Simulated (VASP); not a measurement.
# Sr2GaIrO6 (I4/m) in VASP: single point with r2SCAN

Aim: the single point of Sr2GaIrO6 with r2SCAN.

All numbers are computed with VASP 6.6.1; they aren't measurements. Logs are shortened: lines on timing, memory, paths and dates and some standing lists are left out, and cuts for length are marked.

**1. The cell of the first run**

The structure is tetragonal, space group I4/m (No. 87). Conventional cell: a = 5.518 Å, b = 5.518 Å, c = 7.813 Å, α = 90.00°, β = 90.00°, γ = 90.00°. Sr (site symmetry -4) has 12 O at 2.67 to 2.86 Å and 4 Ga at 3.38 Å and 4 Ir at 3.38 Å within 3.5 Å. Ga (site symmetry 4/m) has 6 O at 1.95 Å within 2.6 Å. Ir (site symmetry 4/m) has 6 O at 1.95 to 1.96 Å within 2.6 Å. Within 2.6 Å of O (site symmetry 4) lie 1 Ga at 1.95 Å and 1 Ir at 1.95 Å. O (site symmetry m) has 1 Ga at 1.95 Å and 1 Ir at 1.96 Å and 4 Sr at 2.67 to 2.86 Å and 8 O at 2.76 to 2.77 Å within 2.9 Å.

**2. Single point, r2SCAN**

File POSCAR:

```
Sr2GaIrO6
1.0
    0.0000000000      5.5178500000      0.0000000000
    5.5178500000      0.0000000000      0.0000000000
    2.7589250000      2.7589250000     -3.9067040000
Sr Ga Ir O
2 1 1 6
Direct
    0.7500000000      0.2500000000      0.5000000000
    0.2500000000      0.7500000000      0.5000000000
    0.0000000000      0.0000000000      0.0000000000
    0.5000000000      0.5000000000      0.0000000000
    0.2499000000      0.2499000000      0.5002000000
    0.7501000000      0.7501000000      0.4998000000
    0.2327000000      0.2671000000      0.0000000000
    0.2671000000      0.7673000000      0.0000000000
    0.7673000000      0.7329000000      0.0000000000
    0.7329000000      0.2327000000      0.0000000000
```

File INCAR.step1:

```
ALGO     = Normal         # electronic algorithm
EDIFF    = 1E-5           # SCF threshold, eV
ENCUT    = 770            # plane-wave cutoff, eV
GGA      = PE             # functional
GGA_COMPAT= F            
ISMEAR   = -1             # smearing method
LASPH    = T              # aspherical terms in the spheres
LCHARG   = F              # write CHGCAR
LREAL    = F              # projectors in reciprocal space
LWAVE    = T              # write WAVECAR
NBANDS   = 54             # bands
NELM     = 120            # most SCF steps
PREC     = Accurate       # precision mode
SIGMA    = 0.1            # smearing width, eV
```

File INCAR.step2:

```
ALGO     = Normal         # electronic algorithm
EDIFF    = 1E-6           # SCF threshold, eV
ENCUT    = 770            # plane-wave cutoff, eV
GGA_COMPAT= F            
ISIF     = 2              # what is computed and relaxed
ISMEAR   = -1             # smearing method
ISTART   = 1            
LASPH    = T              # aspherical terms in the spheres
LCHARG   = F              # write CHGCAR
LMIXTAU  = T            
LREAL    = F              # projectors in reciprocal space
LWAVE    = F              # write WAVECAR
METAGGA  = R2SCAN         # meta-GGA
NBANDS   = 54             # bands
NELM     = 120            # most SCF steps
PREC     = Accurate       # precision mode
SIGMA    = 0.1            # smearing width, eV
```

File KPOINTS:

```
k-points
0
Gamma
  5 5 5
```

Potentials or basis: VASP PAW PBE potentials, release 64 (Sr_sv, Ga_d, Ir_sv_GW, O).

Run with:

```console
cat potpaw_PBE.64/Sr_sv/POTCAR potpaw_PBE.64/Ga_d/POTCAR potpaw_PBE.64/Ir_sv_GW/POTCAR potpaw_PBE.64/O/POTCAR > POTCAR
cp INCAR.step1 INCAR
mpirun -np 1 vasp_std > vasp.out
cp INCAR.step2 INCAR
mpirun -np 1 vasp_std > vasp.out
```

OUTCAR:

```text
EDIFF = 1E-6
   ENCUT = 770
   ISIF = 2
   ISMEAR = -1
   ISTART = 1
   LASPH = T
   LREAL = F
   METAGGA = R2SCAN
   NELM = 120
   PREC = Accurate

 ion  position               nearest neighbor table
   1  0.750  0.250  0.500-   8 2.67  10 2.67   7 2.67   9 2.67   5 2.76   6 2.76   6 2.76   5 2.76
                            10 2.86   9 2.86   8 2.86   7 2.86   3 3.38   4 3.38   3 3.38   4 3.38
   2  0.250  0.750  0.500-   7 2.67   9 2.67   8 2.67  10 2.67   5 2.76   6 2.76   6 2.76   5 2.76
                             9 2.86   8 2.86   7 2.86  10 2.86   4 3.38   3 3.38   3 3.38   4 3.38
   3  0.000  0.000  0.000-   5 1.95   6 1.95   7 1.95   8 1.95   9 1.95  10 1.95   1 3.38   2 3.38
                             1 3.38   2 3.38   1 3.38   2 3.38   1 3.38   2 3.38
   4  0.500  0.500  0.000-   5 1.95   6 1.95   8 1.96   9 1.96  10 1.96   7 1.96   2 3.38   1 3.38
                             2 3.38   1 3.38   2 3.38   1 3.38   2 3.38   1 3.38
   5  0.250  0.250  0.500-   3 1.95   4 1.95   1 2.76   2 2.76   1 2.76   2 2.76
   6  0.750  0.750  0.500-   3 1.95   4 1.95   2 2.76   1 2.76   1 2.76   2 2.76
   7  0.233  0.267  0.000-   3 1.95   4 1.96   1 2.67   2 2.67   1 2.86   2 2.86
   8  0.267  0.767  0.000-   3 1.95   4 1.96   2 2.67   1 2.67   2 2.86   1 2.86
   9  0.767  0.733  0.000-   3 1.95   4 1.96   1 2.67   2 2.67   1 2.86   2 2.86
  10  0.733  0.233  0.000-   3 1.95   4 1.96   2 2.67   1 2.67   2 2.86   1 2.86

  LATTYP: Found a body centered tetragonal cell.
 ALAT       =     5.5178500000
 C/A-ratio  =     1.4160239949

  Lattice vectors:

 A1 = (  -2.7589250000,   2.7589250000,   3.9067040000)
 A2 = (   2.7589250000,  -2.7589250000,   3.9067040000)
 A3 = (   2.7589250000,   2.7589250000,  -3.9067040000)

Analysis of symmetry for initial positions (statically):
=====================================================================
 Subroutine PRICEL returns:
 Original cell was already a primitive cell.

 Routine SETGRP: Setting up the symmetry group for a
 body centered tetragonal supercell.

 Subroutine GETGRP returns: Found  8 space group operations
 (whereof  8 operations were pure point group operations)
 out of a pool of 16 trial point group operations.

The static configuration has the point symmetry C_4h.

Analysis of symmetry for dynamics (positions and initial velocities):
=====================================================================
 Subroutine PRICEL returns:
 Original cell was already a primitive cell.

 Routine SETGRP: Setting up the symmetry group for a
 body centered tetragonal supercell.

 Subroutine GETGRP returns: Found  8 space group operations
 (whereof  8 operations were pure point group operations)
 out of a pool of 16 trial point group operations.

The dynamic configuration has the point symmetry C_4h.

 Subroutine INISYM returns: Found  8 space group operations
 (whereof  8 operations are pure point group operations),
 and found     1 'primitive' translations

----------------------------------------------------------------------------------------

                                     Primitive cell

  volume of cell :     118.9461

  direct lattice vectors                    reciprocal lattice vectors
     0.000000000  5.517850000  0.000000000     0.000000000  0.181230008  0.127985125
     5.517850000  0.000000000  0.000000000     0.181230008  0.000000000  0.127985125
     2.758925000  2.758925000 -3.906704000     0.000000000  0.000000000 -0.255970250

  length of vectors
     5.517850000  5.517850000  5.521383020     0.221865969  0.221865969  0.255970250

  position of ions in fractional coordinates (direct lattice)
     0.750000000  0.250000000  0.500000000
     0.250000000  0.750000000  0.500000000
     0.000000000  0.000000000  0.000000000
     0.500000000  0.500000000  0.000000000
     0.249900000  0.249900000  0.500200000
     0.750100000  0.750100000  0.499800000
     0.232700000  0.267100000  0.000000000
     0.267100000  0.767300000  0.000000000
     0.767300000  0.732900000  0.000000000
     0.732900000  0.232700000  0.000000000

  ion indices of the primitive-cell ions
   primitive index   ion index
                 1           1
                 2           2
                 3           3
                 4           4
                 5           5
                 6           6
                 7           7
                 8           8
                 9           9
                10          10

----------------------------------------------------------------------------------------

 KPOINTS: k-points

Automatic generation of k-mesh.
 Grid dimensions read from file:
 generate k-points for:    5    5    5

 Generating k-lattice:

  Cartesian coordinates                     Fractional coordinates (reciprocal lattice)
     0.000000000  0.036246002  0.025597025     0.200000000  0.000000000  0.000000000
     0.036246002  0.000000000  0.025597025     0.000000000  0.200000000  0.000000000
     0.000000000  0.000000000 -0.051194050     0.000000000  0.000000000  0.200000000

  Length of vectors
     0.044373194  0.044373194  0.051194050

  Shift w.r.t. Gamma in fractional coordinates (k-lattice)
     0.000000000  0.000000000  0.000000000

 Subroutine IBZKPT returns following result:
 ===========================================

 Found     21 irreducible k-points:

 Following reciprocal coordinates:
            Coordinates               Weight
  0.000000  0.000000  0.000000      1.000000
  0.200000  0.000000  0.000000      8.000000
  0.400000  0.000000  0.000000      8.000000
  0.200000  0.200000  0.000000      8.000000
  0.400000  0.200000  0.000000      8.000000
 -0.200000 -0.400000 -0.000000      8.000000
[... 13 lines left out ...]
  0.000000  0.000000  0.400000      2.000000
 -0.200000  0.000000  0.400000      4.000000
   k-points           NKPTS =     21   k-points in BZ     NKDIM =     21   number of bands    NBANDS=     54
   number of dos      NEDOS =    301   number of ions     NIONS =     10
   total plane-waves  NPLWV = 125000
   dimension x,y,z NGX =    50 NGY =   50 NGZ =   50
   dimension x,y,z NGXF=   100 NGYF=  100 NGZF=  100
   ions per type =               2   1   1   6
   NGX,Y,Z   is equivalent  to a cutoff of  15.06, 15.06, 15.05 a.u.
   NGXF,Y,Z  is equivalent  to a cutoff of  30.13, 30.13, 30.11 a.u.
 SYSTEM =  unknown system
   PREC   = accura    normal or accurate (medium, high low for compatibility)
   ISTART =      1    job   : 0-new  1-cont  2-samecut
   ICHARG =      0    charge: 1-file 2-atom 10-const
   ISPIN  =      1    spin polarized calculation?
   LNONCOLLINEAR =      F non collinear calculations
   LSORBIT =      F    spin-orbit coupling
   LASPH  =      T    aspherical Exc in radial PAW
   ENCUT  =  770.0 eV  56.59 Ry    7.52 a.u.  12.48 12.48 12.49*2*pi/ulx,y,z
   NELM   =    120;   NELMIN=  2; NELMDL=  0     # of ELM steps
   EDIFF  = 0.1E-05   stopping-criterion for ELM
   LREAL  =      F    real-space projection
   EDIFFG = 0.1E-04   stopping-criterion for IOM
   NSW    =      0    number of steps for IOM
   IBRION =     -1    ionic relax: 0-MD 1-quasi-New 2-CG
   NFREE  =      0    steps in history (QN), initial steepest desc. (CG)
   ISIF   =      2    stress and relaxation
   ISYM   =      2    0-nonsym 1-usesym 2-fastsym
   POTIM  = 0.5000    time-step for ionic-motion
   TEBEG  =    0.0;   TEEND  =   0.0 temperature during run
   PSTRESS=    0.0 pullay stress
   NELECT =      86.0000    total number of electrons
   NUPDOWN=      -1.0000    fix difference up-down
   EMIN   =  10.00;   EMAX   =-10.00  energy-range for DOS
   EFERMI =   0.00;   METHOD = LEGACY
   ISMEAR =    -1;   SIGMA  =   0.10  broadening in eV -4-tet -1-fermi 0-gaus
   EFERMI_NEDOS =   21; number of points for ismear=-14 and -15
   IALGO  =     38    algorithm
   IMIX   =      4    mixing-type and parameters
     AMIX     =   0.40;   BMIX     =  1.00
     AMIX_MAG =   1.60;   BMIX_MAG =  1.00
  volume/ion in A,a.u.               =      11.89        80.27
  Fermi-wavevector in a.u.,A,eV,Ry     =   1.469346  2.776662 29.374694  2.158979
  Thomas-Fermi vector in A             =   2.584735
   LORBIT       =      0    0 simple, 1 ext, 2 COOP (PROOUT), +10 PAW based schemes
   METAGGA = R2SCAN    functional components
   LHFCALC =     F    Hartree Fock is set to
   AEXX    =    0.0000 exact exchange contribution
   IVDW    =     0    specifies the selected vdW correction
   LEPSILON=     F    determine dielectric tensor
   LRPA    =     F    only Hartree local field effects (RPA)
 non-spin polarized calculation
  energy-cutoff  :      770.00
  volume of cell :      118.95
 maximum number of plane-waves:      5798
 NGX is ok and might be reduce to    50

 number of electron      85.9999998 magnetization

 Free energy of the ion-electron system (eV)
  ---------------------------------------------------
  ext. energy  EPLUGINS =         0.00000000
  ---------------------------------------------------
  free energy    TOTEN  =      -151.92432899 eV

  energy without entropy =     -151.73020776  energy(sigma->0) =     -151.82726838

 E-fermi :   4.9376     XC(G=0): -12.2667

 val. band max:        4.9058639078   @ k =  -0.2000   0.4000   0.0000
 cond. band min:       4.9395470818   @ k =  -0.2000   0.0000   0.2000
 fundamental gap:      0.0336831741
 Fermi energy:         4.9375516987

 k-point     1 :       0.0000    0.0000    0.0000
  band No.  band energies     occupation
      1     -90.9884      2.00000
      2     -47.1557      2.00000
      3     -47.1422      2.00000
      4     -47.1422      2.00000
      5     -29.9681      2.00000
      6     -29.9043      2.00000
[... 46 lines left out ...]
     53      12.1521      0.00000
     54      12.6688      0.00000

 k-point     2 :       0.2000    0.0000    0.0000
  band No.  band energies     occupation
      1     -90.9884      2.00000
      2     -47.1557      2.00000
      3     -47.1422      2.00000
      4     -47.1422      2.00000
      5     -29.9611      2.00000
      6     -29.9096      2.00000
[... 46 lines left out ...]
     53      12.5032      0.00000
     54      12.8916      0.00000

 k-point     3 :       0.4000    0.0000    0.0000
  band No.  band energies     occupation
      1     -90.9884      2.00000
      2     -47.1557      2.00000
      3     -47.1422      2.00000
      4     -47.1422      2.00000
      5     -29.9438      2.00000
      6     -29.9242      2.00000
[... 46 lines left out ...]
     53      12.7845      0.00000
     54      13.2725      0.00000
[... 913 lines left out ...]
 k-point    20 :       0.0000    0.0000    0.4000
  band No.  band energies     occupation
      1     -90.9884      2.00000
      2     -47.1557      2.00000
      3     -47.1422      2.00000
      4     -47.1422      2.00000
      5     -29.9453      2.00000
      6     -29.9212      2.00000
[... 46 lines left out ...]
     53      13.5306      0.00000
     54      13.5324      0.00000

 k-point    21 :      -0.2000    0.0000    0.4000
  band No.  band energies     occupation
      1     -90.9884      2.00000
      2     -47.1557      2.00000
      3     -47.1422      2.00000
      4     -47.1422      2.00000
      5     -29.9390      2.00000
      6     -29.9269      2.00000
[... 46 lines left out ...]
     53      13.6656      0.00000
     54      13.8301      0.00000

------------------------ aborting loop because EDIFF is reached ----------------------------------------

  FORCE on cell =-STRESS in cart. coord.  units (eV):
  Direction    XX          YY          ZZ          XY          YZ          ZX
  --------------------------------------------------------------------------------------
  -------------------------------------------------------------------------------------
  Total        0.8005600      0.8005600      1.1181861     -0.0000701      0.0000000      0.0000000
  in kB       10.7833617     10.7833617     15.0617129     -0.0009447      0.0000000      0.0000000
  external PRESSURE =      12.2094788 kB  Pullay stress =       0.0000000 kB

 VOLUME and BASIS-vectors are now :
 -----------------------------------------------------------------------------
  energy-cutoff  :      770.00
  volume of cell :      118.95
      direct lattice vectors                 reciprocal lattice vectors
     0.000000000  5.517850000  0.000000000     0.000000000  0.181230008  0.127985125
     5.517850000  0.000000000  0.000000000     0.181230008  0.000000000  0.127985125
     2.758925000  2.758925000 -3.906704000     0.000000000  0.000000000 -0.255970250

 POSITION                                       TOTAL-FORCE (eV/Angst)
 -----------------------------------------------------------------------------------
      2.75893      5.51785     -1.95335        -0.000000      0.000000     -0.000000
      5.51785      2.75893     -1.95335        -0.000000     -0.000000     -0.000000
      0.00000      0.00000      0.00000        -0.000000      0.000000     -0.000000
      2.75893      2.75893      0.00000        -0.000000      0.000000     -0.000000
      2.75892      2.75892     -1.95413         0.000000      0.000000     -0.096288
      5.51785      5.51785     -1.95257        -0.000000     -0.000000      0.096288
      1.47382      1.28400      0.00000        -0.049144     -0.109555     -0.000000
      4.23385      1.47382      0.00000         0.109555     -0.049144     -0.000000
      4.04403      4.23385      0.00000         0.049144      0.109555     -0.000000
      1.28400      4.04403      0.00000        -0.109555      0.049144     -0.000000
 -----------------------------------------------------------------------------------
    total drift:                                0.000000      0.000000     -0.000000

  FREE ENERGIE OF THE ION-ELECTRON SYSTEM (eV)
  ---------------------------------------------------
  free  energy   TOTEN  =      -151.9243289860 eV

  energy  without entropy=     -151.7302077649  energy(sigma->0) =     -151.82726838
```

Wall time 9.4 min (1 thread of Intel Xeon 6975P-C (Granite Rapids), shared host); peak memory 0.54 GiB.

What came out:

| Property | Result |
| --- | --- |
| Free energy | -151.9243 eV |
| Pressure | 1.2 GPa |
| Largest force | 0.120 eV/Å |
| Band gap on the k mesh | zero (bands 43 and 44 overlap by 0.93 eV) |

Forces on the atoms (eV/Å):
```
Sr   0.000  0.000  0.000
Sr   0.000  0.000  0.000
Ga   0.000  0.000  0.000
Ir   0.000  0.000  0.000
O    0.000  0.000 -0.096
O    0.000  0.000  0.096
O   -0.049 -0.110  0.000
O    0.110 -0.049  0.000
O    0.049  0.110  0.000
O   -0.110  0.049  0.000
```

Stress tensor (GPa, compression positive):
```
1.08 0.00 0.00
0.00 1.08 0.00
0.00 0.00 1.51
```

Levels at points of the mesh, in eV from the Fermi level:
```csv
k point,band 39,band 40,band 41,band 42,band 43,band 44,band 45,band 46,band 47,band 48
"(0.00, 0.00, 0.00)",-1.49,-1.41,-1.41,-0.61,-0.61,-0.60,4.47,4.72,4.76,4.87
```

Caveat: the PAW data sets were made with another functional, which shifts forces and pressure a little; spin-orbit coupling is left out, which moves the levels of the heavy elements.

The gap in the log of VASP goes by the Fermi energy; the results here count the filled bands.